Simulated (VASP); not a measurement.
# B15N16 (a cell with a defect) in VASP: single point with PBE

Aim: the single point of B15N16 (a cell with a defect) with PBE.

Everything below comes from runs of VASP 6.6.1. Logs are shortened: lines on timing, memory, paths and dates and some standing lists are left out, and cuts for length are marked.

## Step 1: The cell of the first run

The cell holds a defect, 31 atoms: a = 6.277 Å, b = 6.277 Å, c = 6.277 Å, α = 109.47°, β = 109.47°, γ = 109.47°.

## Step 2: Single point, PBE, collinear spin

INCAR reads:

```
SYSTEM = B15N16
  PREC = Accurate
  ENCUT = 520
  EDIFF = 1E-6
  ISMEAR = -1
  SIGMA = 0.01
  LREAL = Auto
  LASPH = .True.
  NELM = 200
  ALGO = Normal
  ISIF = 2
  LWAVE = .False.
  LCHARG = .True.
  ISPIN = 2
  MAGMOM = 0 0 0 0 0 0 0 0 0 0 0 0 0 0 0 0.12 0.12 0.02 0.02 0.12 0.02 0.02 0.02 0.02 0.02 0.02 0.02 0.02 0.02 0.02 0.12
  LORBIT = 11
  NUPDOWN = 1.0
  GGA = PE
  LELF = .True.
  LVHAR = .True.
  NELECT = 127.0
  NBANDS = 88
  GGA_COMPAT = .False.
```

KPOINTS reads:

```
Automatic mesh
0
Gamma
  2 2 2
  0.5 0.5 0.5
```

POSCAR reads:

```
B15N16
1.0
   -3.6241103800      3.6241103800     -3.6241103800
    3.6241103800      3.6241103800      3.6241103800
    3.6241103800     -3.6241103800     -3.6241103800
B N
15 16
Direct
    0.2434309800      0.2423897400      0.4963210800
   -0.0011231700      0.2490825300      0.7558494000
   -0.0006619200      0.4982964300      0.4994076700
   -0.0001555100      0.7552614600      0.2506672400
    0.2501283300     -0.0021653300      0.7558003100
    0.2424609900      0.4926756900      0.2430017900
    0.2521597500      0.7541933100     -0.0005882300
    0.4993422300     -0.0016796800      0.4994239800
    0.4936926600      0.2414363200      0.2430156900
    0.4993725800      0.4983470100     -0.0005561300
    0.5050579100      0.7475667200      0.7481773100
    0.7562959700     -0.0011872100      0.2506704500
    0.7552844700      0.2511299200     -0.0005699900
    0.7485867300      0.5039609100      0.7481636500
    0.7465596300      0.7455310800      0.5025095200
    0.0009601600     -0.0000773600      0.2746554100
   -0.0021866900      0.2720018200     -0.0005595200
   -0.0005642100      0.5009652600      0.7475622300
   -0.0007501300      0.7463876400      0.5019736100
    0.2730643600     -0.0032782000     -0.0006191300
    0.2513935200      0.2503644300      0.7549972500
    0.2448546100      0.4956209200      0.4968278900
    0.2512869700      0.7528507200      0.2512756900
    0.5020502000     -0.0015866600      0.7475927300
    0.4966506900      0.2437807300      0.4968393000
    0.4958332200      0.4948186200      0.2438529000
    0.5029319200      0.7463242000     -0.0005613000
    0.7474366700     -0.0017680000      0.5020046400
    0.7538498600      0.2502158900      0.2512336400
    0.7473507800      0.5018847400     -0.0005534400
    0.7257340100      0.7246643700      0.7241571100
```

Potentials or basis: VASP PAW PBE potentials, release 64 (B, N).

Launch:

```
$ cat potpaw_PBE.64/B/POTCAR potpaw_PBE.64/N/POTCAR > POTCAR
$ mpirun -np 1 vasp_std > vasp.out
```

OUTCAR:

```text
SYSTEM = B15N16
   PREC = Accurate
   ENCUT = 520
   EDIFF = 1E-6
   ISMEAR = -1
   LREAL = Auto
   LASPH = .True.
   NELM = 200
   ISIF = 2
   ISPIN = 2
   LORBIT = 11
   NUPDOWN = 1.0
   GGA = PE
   NELECT = 127.0

 ion  position               nearest neighbor table
   1  0.243  0.242  0.496-  16 1.48  25 1.59  22 1.59  21 1.59
   2  0.999  0.249  0.756-  17 1.49  28 1.58  21 1.58  18 1.60
   3  0.999  0.498  0.499-  18 1.55  29 1.55  19 1.55  22 1.55
   4  1.000  0.755  0.251-  16 1.49  23 1.58  30 1.58  19 1.60
   5  0.250  0.998  0.756-  20 1.49  19 1.58  21 1.58  24 1.60
   6  0.242  0.493  0.243-  17 1.49  22 1.58  26 1.58  23 1.60
   7  0.252  0.754  0.999-  20 1.48  18 1.59  23 1.59  27 1.59
   8  0.499  0.998  0.499-  25 1.55  23 1.55  24 1.55  28 1.55
   9  0.494  0.241  0.243-  20 1.49  25 1.58  26 1.58  29 1.60
  10  0.499  0.498  0.999-  26 1.55  27 1.55  30 1.55  21 1.55
  11  0.505  0.748  0.748-  31 1.49  24 1.58  27 1.58  22 1.60
  12  0.756  0.999  0.251-  16 1.49  29 1.58  27 1.58  28 1.60
  13  0.755  0.251  0.999-  17 1.48  29 1.59  24 1.59  30 1.59
  14  0.749  0.504  0.748-  31 1.49  18 1.58  30 1.58  25 1.60
  15  0.747  0.746  0.503-  31 1.48  28 1.59  19 1.59  26 1.59
  16  0.001  1.000  0.275-   1 1.48   4 1.49  12 1.49
  17  0.998  0.272  0.999-  13 1.48   6 1.49   2 1.49
  18  0.999  0.501  0.748-   3 1.55  14 1.58   7 1.59   2 1.60
  19  0.999  0.746  0.502-   3 1.55   5 1.58  15 1.59   4 1.60
  20  0.273  0.997  0.999-   7 1.48   5 1.49   9 1.49
  21  0.251  0.250  0.755-  10 1.55   2 1.58   5 1.58   1 1.59
  22  0.245  0.496  0.497-   3 1.55   6 1.58   1 1.59  11 1.60
  23  0.251  0.753  0.251-   8 1.55   4 1.58   7 1.59   6 1.60
  24  0.502  0.998  0.748-   8 1.55  11 1.58  13 1.59   5 1.60
  25  0.497  0.244  0.497-   8 1.55   9 1.58   1 1.59  14 1.60
  26  0.496  0.495  0.244-  10 1.55   6 1.58   9 1.58  15 1.59
  27  0.503  0.746  0.999-  10 1.55  12 1.58  11 1.58   7 1.59
  28  0.747  0.998  0.502-   8 1.55   2 1.58  15 1.59  12 1.60
  29  0.754  0.250  0.251-   3 1.55  12 1.58  13 1.59   9 1.60
  30  0.747  0.502  0.999-  10 1.55   4 1.58  14 1.58  13 1.59
  31  0.726  0.725  0.724-  15 1.48  11 1.49  14 1.49

  LATTYP: Found a body centered cubic cell.
 ALAT       =     7.2482207600

  Lattice vectors:

 A1 = (  -3.6241103800,   3.6241103800,  -3.6241103800)
 A2 = (   3.6241103800,   3.6241103800,   3.6241103800)
 A3 = (   3.6241103800,  -3.6241103800,  -3.6241103800)

Analysis of symmetry for initial positions (statically):
=====================================================================
 Subroutine PRICEL returns:
 Original cell was already a primitive cell.

 Routine SETGRP: Setting up the symmetry group for a
[... 214 lines left out ...]
  ---------------------------------------------------
  free energy    TOTEN  =      -249.41710680 eV

  energy without entropy =     -249.41210866  energy(sigma->0) =     -249.41460773

 E-fermi :   7.8443     XC(G=0): -12.6809

 val. band max:        7.8431130699   @ k =  -0.2500   0.2500   0.2500
 cond. band min:       7.8843558525   @ k =   0.2500   0.2500   0.2500
 fundamental gap:      0.0412427826
 Fermi energy:         7.7600558506

 spin component 1

 k-point     1 :       0.2500    0.2500    0.2500
  band No.  band energies     occupation
      1     -12.0207      1.00000
      2     -11.9988      1.00000
      3     -11.9983      1.00000
      4     -11.3055      1.00000
      5      -8.9174      1.00000
      6      -8.9075      1.00000
[... 301 lines left out ...]
     74      16.2668      0.00000
     75      16.2673      0.00000
 Fermi energy:         7.8442639202

 spin component 2

 k-point     1 :       0.2500    0.2500    0.2500
  band No.  band energies     occupation
      1     -11.9843      1.00000
      2     -11.9620      1.00000
      3     -11.9615      1.00000
      4     -11.2310      1.00000
      5      -8.8753      1.00000
      6      -8.8674      1.00000
[... 301 lines left out ...]
     74      16.2869      0.00000
     75      16.2874      0.00000
 [bands above 75 left out]

------------------------ aborting loop because EDIFF is reached ----------------------------------------

  FORCE on cell =-STRESS in cart. coord.  units (eV):
  Direction    XX          YY          ZZ          XY          YZ          ZX
  --------------------------------------------------------------------------------------
  -------------------------------------------------------------------------------------
  Total       29.1449861     27.6724157     29.1353279     -0.0069066      0.0061465     -0.0100993
  in kB      245.2506650    232.8592073    245.1693932     -0.0581177      0.0517221     -0.0849841
  external PRESSURE =     241.0930885 kB  Pullay stress =       0.0000000 kB

 VOLUME and BASIS-vectors are now :
 -----------------------------------------------------------------------------
  energy-cutoff  :      520.00
  volume of cell :      190.40
      direct lattice vectors                 reciprocal lattice vectors
    -3.624110380  3.624110380 -3.624110380     0.000000000  0.137964893 -0.137964893
     3.624110380  3.624110380  3.624110380     0.137964893  0.137964893  0.000000000
     3.624110380 -3.624110380 -3.624110380     0.137964893  0.000000000 -0.137964893

 POSITION                                       TOTAL-FORCE (eV/Angst)
 -----------------------------------------------------------------------------------
      1.79495     -0.03805     -1.80250        -0.052042      0.140486      0.053970
      0.02194      1.78346     -5.45662         0.017436      0.018465      0.043465
     -0.00592      3.61768     -3.62574        -0.000444      0.004790      0.000722
      0.02205      5.45225     -1.79484         0.015534     -0.020482     -0.046570
      5.44887      1.78365     -0.02933        -0.041544      0.015543     -0.020280
      1.78747      1.78355      0.02614         0.044740      0.016695      0.017126
[... 23 lines left out ...]
      2.73251      0.90526     -4.51170        -0.007571      0.049994     -0.000707
      2.62055      2.63198     -2.62830         0.167992      0.010790     -0.166310
 -----------------------------------------------------------------------------------
    total drift:                                0.006141      0.001515      0.009172

  FREE ENERGIE OF THE ION-ELECTRON SYSTEM (eV)
  ---------------------------------------------------
  free  energy   TOTEN  =      -249.4171067975 eV

  energy  without entropy=     -249.4121086646  energy(sigma->0) =     -249.41460773

 total charge

# of ion       s       p       d       tot
------------------------------------------
    1        0.688   1.391   0.000   2.079
    2        0.686   1.385   0.000   2.071
    3        0.693   1.418   0.000   2.111
    4        0.686   1.385   0.000   2.071
    5        0.686   1.385   0.000   2.071
    6        0.686   1.385   0.000   2.071
[... 23 lines left out ...]
   30        1.220   2.761   0.000   3.980
   31        1.230   2.781   0.000   4.011
--------------------------------------------------
tot         29.875  65.129   0.000  95.004

 magnetization (x)

# of ion       s       p       d       tot
------------------------------------------
    1       -0.001  -0.003   0.000  -0.004
    2       -0.001  -0.003   0.000  -0.004
    3        0.000   0.004   0.000   0.004
    4       -0.001  -0.003   0.000  -0.004
    5       -0.001  -0.003   0.000  -0.004
    6       -0.001  -0.003   0.000  -0.004
[... 23 lines left out ...]
   30        0.001   0.018   0.000   0.019
   31        0.007   0.135   0.000   0.142
--------------------------------------------------
tot          0.027   0.725   0.000   0.752
```

stdout:

```text
POSCAR found type information on POSCAR B N
 POSCAR found :  2 types and      31 ions
 scaLAPACK will be used
 LDA part: xc-table for (Slater+PW92), standard interpolation
 POSCAR, INCAR and KPOINTS ok, starting setup
 FFT: planning ... GRIDC
 FFT: planning ... GRID_SOFT
 FFT: planning ... GRID
 WAVECAR not read
 entering main loop
 the old and the new charge density differ
 old charge density:   125.00000 new  127.00000
    0.275E+01
```

It took 3.4 min on 1 thread of Intel Xeon 6975P-C (Granite Rapids), shared host; peak memory 0.43 GiB.

What came out:

```yaml
Free_energy: -249.4171 eV
Largest_force: 0.238 eV/Å
Net_moment: 1.00 μB per cell
Site_moments: B -0.00, +0.00 (each value once); N +0.14, +0.02 (each value once) μB
Valence_electrons_inside_the_program's_atomic_spheres: B 2.08, 2.07, 2.11, 2.12 (each value once); N 4.01, 3.98 (each value once)
```

Forces on the atoms (eV/Å):
```
B   -0.052  0.140  0.054
B    0.017  0.018  0.043
B    0.000  0.005  0.001
B    0.016 -0.020 -0.047
B   -0.042  0.016 -0.020
B    0.045  0.017  0.017
B    0.057 -0.132  0.055
B   -0.003  0.003 -0.002
B   -0.024  0.016 -0.043
B   -0.003  0.002  0.002
B   -0.017 -0.020  0.045
B    0.046 -0.020 -0.016
B   -0.053 -0.135 -0.053
B   -0.043 -0.017  0.016
B    0.053  0.138 -0.054
N   -0.165  0.013  0.167
N   -0.166 -0.020 -0.162
N   -0.014  0.018 -0.042
N   -0.016 -0.016  0.037
N    0.171 -0.021  0.165
N   -0.005 -0.051  0.003
N    0.021 -0.016 -0.039
N   -0.045  0.018 -0.015
N    0.039  0.019  0.018
N    0.041 -0.010 -0.015
N    0.002 -0.056 -0.007
N    0.000  0.047  0.004
N   -0.039 -0.017  0.017
N    0.020  0.021  0.039
N   -0.008  0.050 -0.001
N    0.168  0.011 -0.166
```

Caveat: the k points lie up to 0.61 Å⁻¹ apart; the cell carries a net charge on a neutralising background, which shifts energy and pressure; the cell is charged against a uniform background, so pressure and absolute levels hang on convention; the total moment is fixed, so each spin has its own Fermi level.
